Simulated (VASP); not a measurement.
Here is a VASP 6.6.1 calculation.

Contents of INCAR:

```
PREC     = Accurate       # precision mode
ENCUT    = 400            # plane-wave cutoff, eV
EDIFF    = 1E-6           # SCF threshold, eV
ISMEAR   = -1             # smearing method
SIGMA    = 0.05           # smearing width, eV
LREAL    = F              # projectors in reciprocal space
LASPH    = T              # aspherical terms in the spheres
NELM     = 120            # most SCF steps
ALGO     = Normal         # electronic algorithm
ISIF     = 2              # what is computed and relaxed
LWAVE    = F              # write WAVECAR
LCHARG   = F              # write CHGCAR
GGA      = PS             # functional
NBANDS   = 26             # bands
GGA_COMPAT= F            
NELMDL   = -8
```

KPOINTS

```
regular mesh
0
Gamma
  4 4 2
```

POSCAR

```
HgS
1.0
    4.1963560000      0.0000000000      0.0000000000
   -2.0981780000      3.6341510000      0.0000000000
    0.0000000000      0.0000000000      9.8702530000
Hg S
2 2
Direct
    0.6666666667      0.3333333333      0.3481138266
    0.3333333333      0.6666666667      0.0000856149
    0.6666666667      0.3333333333      0.6089637554
    0.3333333333      0.6666666667      0.2609355438
```

Potentials or basis: VASP PAW PBE potentials, release 64 (Hg, S).

The run is started by

```console
$ cat potpaw_PBE.64/Hg/POTCAR potpaw_PBE.64/S/POTCAR > POTCAR
$ mpirun -np 1 vasp_std > vasp.out
```

Estimate the largest force.

1.180 eV/Å.

Estimate the band gap on the k mesh.

zero (band 18 reaches -0.53 eV, above the bottom of band 19 at -0.77 eV).

Forces on the atoms (eV/Å):
```
Hg   0.000  0.000  1.180
Hg   0.000  0.000 -0.412
S    0.000  0.000 -0.869
S    0.000  0.000  0.100
```

Caveat: the k points lie up to 0.43 Å⁻¹ apart; the PAW data sets were made with another functional, which shifts forces and pressure a little; spin-orbit coupling is left out, which moves the levels of the heavy elements.

Run time: the PBEsol single point behind this (4 atoms in its input) took 64 s (wall time) on one MPI rank of Intel Xeon 8259CL. The host was shared with other jobs.
